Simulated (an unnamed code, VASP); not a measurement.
## Al2O3 in VASP and in the unnamed code

The input POSCAR:

```
Al2O3
1.0
   -1.3995670000      1.8683110000      4.4019491000
    1.3995670000     -1.8683110000      4.4019491000
    1.3995670000      1.8683110000     -4.4019491000
Al O
2 3
Direct
    0.6554750000      0.6554750000      0.0000000000
    0.3445250000      0.3445250000      0.0000000000
    0.5000000000      0.0000000000      0.5000000000
    0.1963840000      0.6963840000      0.5000000000
    0.8036160000      0.3036160000      0.5000000000
```

The input INCAR.step1:

```
SYSTEM = Al2O3
PREC = Accurate ; ENCUT = 520
ISMEAR = 0 ; SIGMA = 0.02
LREAL = .False. ; LASPH = .True.
NELM = 100 ; NBANDS = 20
GGA = PE ; ALGO = Normal
EDIFF = 1E-4 ; LWAVE = .True.
LCHARG = .False.
```

The input INCAR.step2:

```
SYSTEM = Al2O3
PREC = Accurate ; ENCUT = 520
EDIFF = 1E-6 ; ISMEAR = 0
SIGMA = 0.02 ; LREAL = .False.
LASPH = .True. ; NELM = 100
ALGO = Normal ; ISIF = 2
LWAVE = .False. ; LCHARG = .True.
METAGGA = R2SCAN ; LMIXTAU = .True.
LELF = .True. ; LVHAR = .True.
NBANDS = 20 ; ISTART = 1
```

The input KPOINTS:

```
Automatic mesh
0
Gamma
  10 10 10
  0 0 0
```

Input for the unnamed code:

```yaml
crystal:
  lattice:
    - [-1.399567, 1.868311, 4.4019491]
    - [1.399567, -1.868311, 4.4019491]
    - [1.399567, 1.868311, -4.4019491]
  atoms:
    - { symbol: Al, position: [0.655475, 0.655475, 0.0] }
    - { symbol: Al, position: [0.344525, 0.344525, 0.0] }
    - { symbol: O, position: [0.5, 0.0, 0.5] }
    - { symbol: O, position: [0.196384, 0.696384, 0.5] }
    - { symbol: O, position: [0.803616, 0.303616, 0.5] }
basis:
  ecutwfc: 500
kpoints:
  mp_grid: { grid: [10, 10, 10] }
  band_path:
    path:
      - [[0.0, 0.0, 0.0], [0.5, 0.5, -0.5], [0.27527187, 0.72472813, -0.27527187]]
      - [[-0.27527187, 0.27527187, 0.27527187], [0.0, 0.0, 0.0], [0.29503481, -0.29503481, 0.29503481]]
      - [[0.70496519, 0.29503481, -0.29503481], [0.5, 0.5, -0.5]]
      - [[0.0, 0.0, 0.0], [0.0, 0.5, 0.0], [0.25, 0.25, 0.25], [0.5, 0.0, 0.0], [0.0, 0.0, 0.0], [0.0, 0.0, 0.5], [0.25, 0.25, 0.25]]
    npoints: 14
hamiltonian:
  xc: r2scan
scf:
  occupations: { method: gaussian, width: 0.02 }
  n_extra_bands: 12
output:
  forces: true
  stress: true
  eigenvalues: true
  populations: true
  dos: { projected: true, de: 0.02, nscf_kmesh: { grid: [15, 15, 15] } }
  bader: true
  write_density: true
  write_potential: true
  elf: true
  volumetric_format: npy
```

Alike in both runs: task single point; functional r2SCAN; k mesh 10 × 10 × 10; occupations gaussian, width 0.02 eV; no spin polarisation.

|  | VASP | unnamed code |
| --- | --- | --- |
| version | VASP 6.6.1 | unnamed code |
| potentials or method | VASP PAW PBE potentials, release 64 (Al, O) | scalar-relativistic, plane waves, PAW |
| plane-wave cutoff (eV) | 520 | 500 |
| valence electrons in the cell | 24 | 24 |

The unnamed code gave:

- gap on the k mesh at the Fermi level (eV): 6.07
- least direct gap on the mesh (eV): 6.07
- pressure (GPa): -7.1
- traceless stress, the component that is largest in VASP (GPa): -0.09
- rms of the force components (eV/Å): 0.080

Question: Which values does VASP return?

Answer: gap on the k mesh at the Fermi level (eV): 6.08; least direct gap on the mesh (eV): 6.08; pressure (GPa): -7.6; traceless stress, the component that is largest in VASP (GPa): -0.20; rms of the force components (eV/Å): 0.078.

VASP's potentials were made for PBE, not for r2SCAN. Atom by atom the forces differ by 0.010 eV/Å (rms over components).

Time and hardware:

|  | VASP | unnamed code |
| --- | --- | --- |
| wall time | not given | 109 s |
| run on | 1 core | 1 thread |
| processor | Intel Xeon Platinum 8259CL (Skylake/Cascade Lake) | Arm Neoverse V2 |
| launch command | `mpirun -np 1 vasp_std > vasp.out` | `dft run input.yaml --threads 1 --pin off --max-ram 3072MiB --backend cpu --events-out ev --progress --plain --runs-dir out` |

Each run was timed once on a shared host, so it is rough. A run may also have computed things that aren't shown. The unnamed code was a development build.
